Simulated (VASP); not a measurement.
# TiO (P1) in VASP: further runs

The runs below take TiO through single point, with PBEsol.

All numbers are computed with VASP 6.6.1; they aren't measurements. Logs are shortened: lines on timing, memory, paths and dates and some standing lists are left out, and cuts for length are marked.

## 1. The cell of the first run

The typed cell holds 4 atoms: a = 2.852 Å, b = 2.887 Å, c = 5.637 Å, α = 90.56°, β = 88.99°, γ = 120.34°.

## 2. Single point, PBEsol

Contents of INCAR:

```
SYSTEM = TiO
ALGO = Normal ; EDIFF = 1E-7
ENCUT = 520 ; GGA = PS
ISIF = 2 ; ISMEAR = 0
LASPH = .True. ; LCHARG = .False.
LREAL = .False. ; LWAVE = .False.
NBANDS = 26 ; NELM = 60
PREC = Accurate ; SIGMA = 0.1
```

Contents of KPOINTS:

```
k-points
0
Gamma
  8 8 4
  0 0 0
```

Contents of POSCAR:

```
TiO
1.0
    2.8514707066     -0.0186689576      0.0252839089
   -1.4419031449      2.5007213170     -0.0140188111
    0.0493645122     -0.0031040501      5.6366670166
Ti O
2 2
Direct
    0.3630438548      0.6707408381      0.2568738809
    0.6864664936      0.3345497843      0.7217019283
    0.0198768609      0.0681682329     -0.0084931828
    0.0579966001      0.0243690062      0.4966656685
```

Potentials or basis: VASP PAW PBE potentials, release 64 (Ti_sv, O).

On the command line:

```bash
$ cat potpaw_PBE.64/Ti_sv/POTCAR potpaw_PBE.64/O/POTCAR > POTCAR
$ mpirun -np 1 vasp_std > vasp.out
```

OUTCAR:

```text
SYSTEM = TiO
   EDIFF = 1E-7
   ENCUT = 520
   GGA = PS
   ISIF = 2
   ISMEAR = 0
   LASPH = .True.
   LREAL = .False.
   NELM = 60
   PREC = Accurate

 ion  position               nearest neighbor table
   1  0.363  0.671  0.257-   4 2.11   4 2.11   3 2.12   4 2.20   3 2.20   3 2.39
   2  0.686  0.335  0.722-   4 2.01   4 2.10   4 2.14   3 2.15   3 2.23   3 2.38
   3  0.020  0.068  0.992-   1 2.12   2 2.15   1 2.20   2 2.23   2 2.38   1 2.39
   4  0.058  0.024  0.497-   2 2.01   2 2.10   1 2.11   1 2.11   2 2.14   1 2.20

  LATTYP: Found a triclinic cell.
 ALAT       =     2.8516439113
 B/A-ratio  =     1.7457107203
 C/A-ratio  =     2.8243230662
 COS(alpha) =     0.0009793617
 COS(beta)  =     0.3583358527
 COS(gamma) =     0.8657753108

  Lattice vectors:

 A1 = (  -2.8514707066,   0.0186689576,  -0.0252839089)
 A2 = (  -4.2933738515,   2.5193902746,  -0.0393027200)
 A3 = (  -2.8684996356,  -4.9610006687,  -5.6591972122)

Analysis of symmetry for initial positions (statically):
=====================================================================
 Subroutine PRICEL returns:
 Original cell was already a primitive cell.

 Routine SETGRP: Setting up the symmetry group for a
 triclinic supercell.

 Subroutine GETGRP returns: Found  1 space group operations
 (whereof  1 operations were pure point group operations)
 out of a pool of  2 trial point group operations.

The static configuration has the point symmetry C_1 .

Analysis of symmetry for dynamics (positions and initial velocities):
=====================================================================
 Subroutine PRICEL returns:
 Original cell was already a primitive cell.

 Routine SETGRP: Setting up the symmetry group for a
 triclinic supercell.

 Subroutine GETGRP returns: Found  1 space group operations
 (whereof  1 operations were pure point group operations)
 out of a pool of  2 trial point group operations.

The dynamic configuration has the point symmetry C_1 .

 Subroutine INISYM returns: Found  1 space group operations
 (whereof  1 operations are pure point group operations),
 and found     1 'primitive' translations

----------------------------------------------------------------------------------------

                                     Primitive cell

  volume of cell :      40.0387

  direct lattice vectors                    reciprocal lattice vectors
     2.851470707 -0.018668958  0.025283909     0.352051468  0.202974422 -0.002971402
    -1.441903145  2.500721317 -0.014018811     0.002626263  0.401400023  0.000198046
     0.049364512 -0.003104050  5.636667017    -0.001572635  0.000087847  0.177423627

  length of vectors
     2.851643911  2.886674265  5.636884028     0.406383663  0.401408663  0.177430618

  position of ions in fractional coordinates (direct lattice)
     0.363043855  0.670740838  0.256873881
     0.686466494  0.334549784  0.721701928
     0.019876861  0.068168233  0.991506817
     0.057996600  0.024369006  0.496665669

  ion indices of the primitive-cell ions
   primitive index   ion index
                 1           1
                 2           2
                 3           3
                 4           4

----------------------------------------------------------------------------------------

 KPOINTS: k-points

Automatic generation of k-mesh.
 Grid dimensions read from file:
 generate k-points for:    8    8    4

 Generating k-lattice:

  Cartesian coordinates                     Fractional coordinates (reciprocal lattice)
     0.044006434  0.025371803 -0.000371425     0.125000000 -0.000000000  0.000000000
     0.000328283  0.050175003  0.000024756    -0.000000000  0.125000000 -0.000000000
    -0.000393159  0.000021962  0.044355907     0.000000000 -0.000000000  0.250000000

  Length of vectors
     0.050797958  0.050176083  0.044357655

  Shift w.r.t. Gamma in fractional coordinates (k-lattice)
     0.000000000  0.000000000  0.000000000

 Subroutine IBZKPT returns following result:
 ===========================================

 Found    132 irreducible k-points:

 Following reciprocal coordinates:
            Coordinates               Weight
  0.000000  0.000000  0.000000      1.000000
  0.125000 -0.000000 -0.000000      2.000000
  0.250000 -0.000000 -0.000000      2.000000
  0.375000  0.000000 -0.000000      2.000000
  0.500000 -0.000000 -0.000000      1.000000
 -0.000000  0.125000 -0.000000      2.000000
[... 16 lines left out ...]
  0.125000  0.375000 -0.000000      2.000000
  0.250000  0.375000 -0.000000      2.000000
 [... further k-points ...]
   k-points           NKPTS =    132   k-points in BZ     NKDIM =    132   number of bands    NBANDS=     26
   number of dos      NEDOS =    301   number of ions     NIONS =      4
   total plane-waves  NPLWV =  24192
   dimension x,y,z NGX =    24 NGY =   24 NGZ =   42
   dimension x,y,z NGXF=    48 NGYF=   48 NGZF=   84
   ions per type =               2   2
   NGX,Y,Z   is equivalent  to a cutoff of  13.99, 13.82, 12.39 a.u.
   NGXF,Y,Z  is equivalent  to a cutoff of  27.98, 27.64, 24.77 a.u.
 SYSTEM =  TiO
   PREC   = accura    normal or accurate (medium, high low for compatibility)
   ISTART =      0    job   : 0-new  1-cont  2-samecut
   ICHARG =      2    charge: 1-file 2-atom 10-const
   ISPIN  =      1    spin polarized calculation?
   LNONCOLLINEAR =      F non collinear calculations
   LSORBIT =      F    spin-orbit coupling
   LASPH  =      T    aspherical Exc in radial PAW
   ENCUT  =  520.0 eV  38.22 Ry    6.18 a.u.   5.30  5.37 10.48*2*pi/ulx,y,z
   NELM   =     60;   NELMIN=  2; NELMDL= -5     # of ELM steps
   EDIFF  = 0.1E-06   stopping-criterion for ELM
   LREAL  =      F    real-space projection
   EDIFFG = 0.1E-05   stopping-criterion for IOM
   NSW    =      0    number of steps for IOM
   IBRION =     -1    ionic relax: 0-MD 1-quasi-New 2-CG
   NFREE  =      0    steps in history (QN), initial steepest desc. (CG)
   ISIF   =      2    stress and relaxation
   ISYM   =      2    0-nonsym 1-usesym 2-fastsym
   POTIM  = 0.5000    time-step for ionic-motion
   TEBEG  =    0.0;   TEEND  =   0.0 temperature during run
   PSTRESS=    0.0 pullay stress
   NELECT =      36.0000    total number of electrons
   NUPDOWN=      -1.0000    fix difference up-down
   EMIN   =  10.00;   EMAX   =-10.00  energy-range for DOS
   EFERMI =   0.00;   METHOD = LEGACY
   ISMEAR =     0;   SIGMA  =   0.10  broadening in eV -4-tet -1-fermi 0-gaus
   EFERMI_NEDOS =   21; number of points for ismear=-14 and -15
   IALGO  =     38    algorithm
   IMIX   =      4    mixing-type and parameters
     AMIX     =   0.40;   BMIX     =  1.00
     AMIX_MAG =   1.60;   BMIX_MAG =  1.00
  volume/ion in A,a.u.               =      10.01        67.55
  Fermi-wavevector in a.u.,A,eV,Ry     =   1.580092  2.985940 33.969524  2.496690
  Thomas-Fermi vector in A             =   2.680372
   LORBIT       =      0    0 simple, 1 ext, 2 COOP (PROOUT), +10 PAW based schemes
   GGA     = PS    functional components
   LHFCALC =     F    Hartree Fock is set to
   AEXX    =    0.0000 exact exchange contribution
   IVDW    =     0    specifies the selected vdW correction
   LEPSILON=     F    determine dielectric tensor
   LRPA    =     F    only Hartree local field effects (RPA)
 non-spin polarized calculation
 Gauss-broadening in eV      SIGMA  =   0.10
  energy-cutoff  :      520.00
  volume of cell :       40.04
 maximum number of plane-waves:      1092
 NGX is ok and might be reduce to    24
   NGX = 11   NGY = 11   NGZ = 21

 number of electron      36.0000003 magnetization

 Free energy of the ion-electron system (eV)
  ---------------------------------------------------
  ext. energy  EPLUGINS =         0.00000000
  ---------------------------------------------------
  free energy    TOTEN  =       -36.93431984 eV

  energy without entropy =      -36.93085587  energy(sigma->0) =      -36.93258785

 E-fermi :  10.8663     XC(G=0): -12.8927

 val. band max:       10.8119466678   @ k =   0.3750   0.5000  -0.0000
 cond. band min:      10.8841057652   @ k =   0.1250  -0.0000  -0.0000
 fundamental gap:      0.0721590974
 Fermi energy:        10.8663272472

 k-point     1 :       0.0000    0.0000    0.0000
  band No.  band energies     occupation
      1     -46.7685      2.00000
      2     -46.7033      2.00000
      3     -23.6086      2.00000
      4     -23.1231      2.00000
      5     -22.7659      2.00000
      6     -22.7313      2.00000
[... 18 lines left out ...]
     25      12.8667      0.00000
     26      13.6841      0.00000

 k-point     2 :       0.1250   -0.0000   -0.0000
  band No.  band energies     occupation
      1     -46.7510      2.00000
      2     -46.6881      2.00000
      3     -23.5650      2.00000
      4     -23.1165      2.00000
      5     -22.8426      2.00000
      6     -22.8083      2.00000
[... 18 lines left out ...]
     25      13.0041      0.00000
     26      13.4308      0.00000

 k-point     3 :       0.2500   -0.0000   -0.0000
  band No.  band energies     occupation
      1     -46.7084      2.00000
      2     -46.6511      2.00000
      3     -23.4581      2.00000
      4     -23.1274      2.00000
      5     -23.0950      2.00000
      6     -23.0387      2.00000
[... 18 lines left out ...]
     25      13.2406      0.00000
     26      13.9870      0.00000

 k-point     4 :       0.3750    0.0000   -0.0000
  band No.  band energies     occupation
      1     -46.6652      2.00000
      2     -46.6140      2.00000
      3     -23.4173      2.00000
      4     -23.3340      2.00000
      5     -23.2361      2.00000
      6     -23.0991      2.00000
[... 18 lines left out ...]
     25      13.8795      0.00000
     26      14.2962      0.00000
[... 496 lines left out ...]
      1     -46.6705      2.00000
      2     -46.6214      2.00000
      3     -23.4239      2.00000
      4     -23.3200      2.00000
      5     -23.2460      2.00000
      6     -23.1023      2.00000
[... 18 lines left out ...]
     25      13.8908      0.00000
     26      14.2515      0.00000

 k-point    23 :       0.1250    0.3750   -0.0000
  band No.  band energies     occupation
      1     -46.6525      2.00000
      2     -46.6061      2.00000
      3     -23.4572      2.00000
      4     -23.3292      2.00000
      5     -23.2353      2.00000
      6     -23.1143      2.00000
[... 18 lines left out ...]
     25      13.9795      0.00000
     26      14.2564      0.00000

 k-point    24 :       0.2500    0.3750   -0.0000
  band No.  band energies     occupation
      1     -46.6400      2.00000
      2     -46.5947      2.00000
      3     -23.3878      2.00000
      4     -23.2620      2.00000
      5     -23.1919      2.00000
      6     -23.1574      2.00000
[... 18 lines left out ...]
     25      13.9852      0.00000
     26      14.4537      0.00000

 [... further k-points ...]

------------------------ aborting loop because EDIFF is reached ----------------------------------------

  FORCE on cell =-STRESS in cart. coord.  units (eV):
  Direction    XX          YY          ZZ          XY          YZ          ZX
  --------------------------------------------------------------------------------------
  -------------------------------------------------------------------------------------
  Total       -1.5464960     -2.1598494     -3.3136835      0.3506287      0.3069980     -0.0892026
  in kB      -61.8841170    -86.4278851   -132.5993595     14.0306521     12.2847412     -3.5695053
  external PRESSURE =     -93.6371205 kB  Pullay stress =       0.0000000 kB

 VOLUME and BASIS-vectors are now :
 -----------------------------------------------------------------------------
  energy-cutoff  :      520.00
  volume of cell :       40.04
      direct lattice vectors                 reciprocal lattice vectors
     2.851470707 -0.018668958  0.025283909     0.352051468  0.202974422 -0.002971402
    -1.441903145  2.500721317 -0.014018811     0.002626263  0.401400023  0.000198046
     0.049364512 -0.003104050  5.636667017    -0.001572635  0.000087847  0.177423627

 POSITION                                       TOTAL-FORCE (eV/Angst)
 -----------------------------------------------------------------------------------
      0.08075      1.66976      1.44769         0.049932      0.399948     -1.906547
      1.51068      0.82156      4.08066         0.160899      0.535533      2.702095
      0.00733      0.16702      5.58834         0.421595     -0.562614     -0.125441
      0.15476      0.05832      2.80066        -0.632426     -0.372866     -0.670107
 -----------------------------------------------------------------------------------
    total drift:                               -0.000032      0.000281      0.000122

  FREE ENERGIE OF THE ION-ELECTRON SYSTEM (eV)
  ---------------------------------------------------
  free  energy   TOTEN  =       -36.9343198354 eV

  energy  without entropy=      -36.9308558661  energy(sigma->0) =      -36.93258785
```

It took 3.9 min on 1 thread of Intel Xeon 8259CL, shared host; peak memory 0.25 GiB.

What came out:

* Free energy: -36.9343 eV
* Pressure: -9.4 GPa
* Largest force: 2.759 eV/Å
* Band gap on the k mesh: zero (bands 18 and 19 overlap by 0.07 eV)

Forces in eV/Å, atoms in the order of the input:
```
Ti   0.050  0.400 -1.907
Ti   0.161  0.536  2.702
O    0.422 -0.563 -0.125
O   -0.632 -0.373 -0.670
```

Caveat: the cell stands under tension; the PAW data sets were made with another functional, which shifts forces and pressure a little; semilocal functionals often make such compounds metallic where correlation or magnetic order opens a gap, which also shifts bond lengths.

## 3. Single point, PBEsol (atoms moved at random and the cell strained at random)

Contents of INCAR:

```
PREC = Accurate
ENCUT = 520
EDIFF = 1E-7
ISMEAR = 0
SIGMA = 0.1
LREAL = False
LASPH = True
NELM = 100
ALGO = Normal
ISIF = 2
LWAVE = False
LCHARG = False
GGA = PS
NBANDS = 26
```

Contents of KPOINTS:

```
Automatic mesh
0
Gamma
  12 12 6
```

POSCAR is that of step 2.

Potentials or basis: VASP PAW PBE potentials, release 64 (Ti_sv, O).

On the command line:

```bash
$ cat potpaw_PBE.64/Ti_sv/POTCAR potpaw_PBE.64/O/POTCAR > POTCAR
$ mpirun -np 1 vasp_std > vasp.out
```

OUTCAR:

```text
PREC = Accurate
   ENCUT = 520
   EDIFF = 1E-7
   ISMEAR = 0
   LREAL = False
   LASPH = True
   NELM = 100
   ISIF = 2
   GGA = PS

 ion  position               nearest neighbor table
   1  0.363  0.671  0.257-   4 2.11   4 2.11   3 2.12   4 2.20   3 2.20   3 2.39
   2  0.686  0.335  0.722-   4 2.01   4 2.10   4 2.14   3 2.15   3 2.23   3 2.38
   3  0.020  0.068  0.992-   1 2.12   2 2.15   1 2.20   2 2.23   2 2.38   1 2.39
   4  0.058  0.024  0.497-   2 2.01   2 2.10   1 2.11   1 2.11   2 2.14   1 2.20

  LATTYP: Found a triclinic cell.
[... 901 lines left out ...]
  --------------------------------------------------------------------------------------
  -------------------------------------------------------------------------------------
  Total       -1.5496948     -2.1527223     -3.3312641      0.3623047      0.3052246     -0.0929835
  in kB      -62.0121204    -86.1426861   -133.3028611     14.4978752     12.2137749     -3.7207995
  external PRESSURE =     -93.8192226 kB  Pullay stress =       0.0000000 kB

 VOLUME and BASIS-vectors are now :
 -----------------------------------------------------------------------------
  energy-cutoff  :      520.00
  volume of cell :       40.04
      direct lattice vectors                 reciprocal lattice vectors
     2.851470707 -0.018668958  0.025283909     0.352051468  0.202974422 -0.002971402
    -1.441903145  2.500721317 -0.014018811     0.002626263  0.401400023  0.000198046
     0.049364512 -0.003104050  5.636667017    -0.001572635  0.000087847  0.177423627

 POSITION                                       TOTAL-FORCE (eV/Angst)
 -----------------------------------------------------------------------------------
      0.08075      1.66976      1.44769         0.053527      0.406367     -1.904917
      1.51068      0.82156      4.08066         0.160940      0.539787      2.700923
      0.00733      0.16702      5.58834         0.423603     -0.566414     -0.125033
      0.15476      0.05832      2.80066        -0.638069     -0.379740     -0.670973
 -----------------------------------------------------------------------------------
    total drift:                               -0.000033      0.000273      0.000112

  FREE ENERGIE OF THE ION-ELECTRON SYSTEM (eV)
  ---------------------------------------------------
  free  energy   TOTEN  =       -36.9359395361 eV

  energy  without entropy=      -36.9324587601  energy(sigma->0) =      -36.93419915
```

Run time: 8.5 min. Hardware: 1 thread of Intel Xeon 8259CL, shared host; peak memory 0.46 GiB.

Results:

```
Free energy            : -36.9359 eV
Pressure               : -9.4 GPa
Largest force          : 2.759 eV/Å
Band gap on the k mesh : zero (bands 18 and 19 overlap by 0.12 eV)
```

Forces on the atoms (eV/Å):
```
Ti   0.054  0.406 -1.905
Ti   0.161  0.540  2.701
O    0.424 -0.566 -0.125
O   -0.638 -0.380 -0.671
```

Caveat: the cell differs from its parent crystal (atoms moved at random and the cell strained at random); the cell stands under tension; the PAW data sets were made with another functional, which shifts forces and pressure a little; semilocal functionals often make such compounds metallic where correlation or magnetic order opens a gap, which also shifts bond lengths.

## 4. Single point, PBEsol

Contents of INCAR:

```
SYSTEM = TiO
  ALGO = Normal
  EDIFF = 1E-6
  ENCUT = 520
  GGA = PS
  ISIF = 2
  ISMEAR = 0
  LASPH = .True.
  LCHARG = .True.
  LELF = .True.
  LREAL = .False.
  LVHAR = .True.
  LWAVE = .False.
  NBANDS = 26
  NELM = 100
  PREC = Accurate
  SIGMA = 0.1
```

Contents of KPOINTS:

```
k-points
0
Gamma
  12 12 6
  0 0 0
```

POSCAR is that of step 3.

On the command line:

```bash
$ cat potpaw_PBE.64/Ti_sv/POTCAR potpaw_PBE.64/O/POTCAR > POTCAR
$ mpirun -np 1 vasp_std > vasp.out
```

It took 9.5 min on 1 thread of Intel Xeon 8259CL, shared host; peak memory 0.46 GiB.

It converged, with:

| Item | Value |
| --- | --- |
| Free energy | -36.9359 eV |
| Pressure | -9.4 GPa |
| Largest force | 2.759 eV/Å |
| Band gap on the k mesh | zero (bands 18 and 19 overlap by 0.12 eV) |

Forces on the atoms (eV/Å):
```
Ti   0.054  0.406 -1.905
Ti   0.161  0.540  2.701
O    0.424 -0.566 -0.125
O   -0.638 -0.380 -0.671
```

Stress tensor (GPa, compression positive):
```
 -6.21   1.45  -0.37
  1.45  -8.62   1.22
 -0.37   1.22 -13.33
```

Levels at points of the mesh, in eV from the Fermi level:
| k point | band 14 | band 15 | band 16 | band 17 | band 18 | band 19 | band 20 | band 21 | band 22 | band 23 |
| --- | --- | --- | --- | --- | --- | --- | --- | --- | --- | --- |
| (0.00, 0.00, 0.00) | -5.27 | -4.51 | -4.45 | -1.94 | -0.41 | -0.10 | 0.20 | 0.71 | 0.79 | 1.02 |
| (0.50, 0.00, 0.00) | -7.05 | -5.68 | -5.06 | -2.53 | -0.05 | 0.56 | 1.43 | 1.93 | 2.31 | 2.65 |
| (0.00, 0.50, 0.00) | -6.98 | -5.66 | -4.87 | -2.70 | -0.04 | 0.66 | 1.45 | 1.99 | 2.32 | 2.58 |
| (0.50, 0.50, 0.00) | -6.94 | -5.70 | -4.98 | -2.58 | -0.04 | 0.62 | 1.49 | 2.00 | 2.27 | 2.59 |
| (0.00, 0.00, 0.50) | -6.37 | -4.56 | -4.48 | -0.94 | -0.40 | 0.27 | 0.58 | 0.74 | 0.86 | 1.31 |
| (0.50, 0.00, 0.50) | -7.00 | -6.57 | -5.11 | -1.87 | -0.75 | 1.44 | 1.85 | 1.97 | 2.06 | 2.26 |
| (0.00, 0.50, 0.50) | -6.87 | -6.57 | -5.08 | -1.82 | -0.76 | 1.46 | 1.81 | 1.91 | 2.07 | 2.34 |
| (0.50, 0.50, 0.50) | -6.97 | -6.52 | -5.12 | -1.72 | -0.90 | 1.48 | 1.80 | 1.94 | 2.19 | 2.22 |

Caveat: the cell stands under tension; the PAW data sets were made with another functional, which shifts forces and pressure a little; semilocal functionals often make such compounds metallic where correlation or magnetic order opens a gap, which also shifts bond lengths.
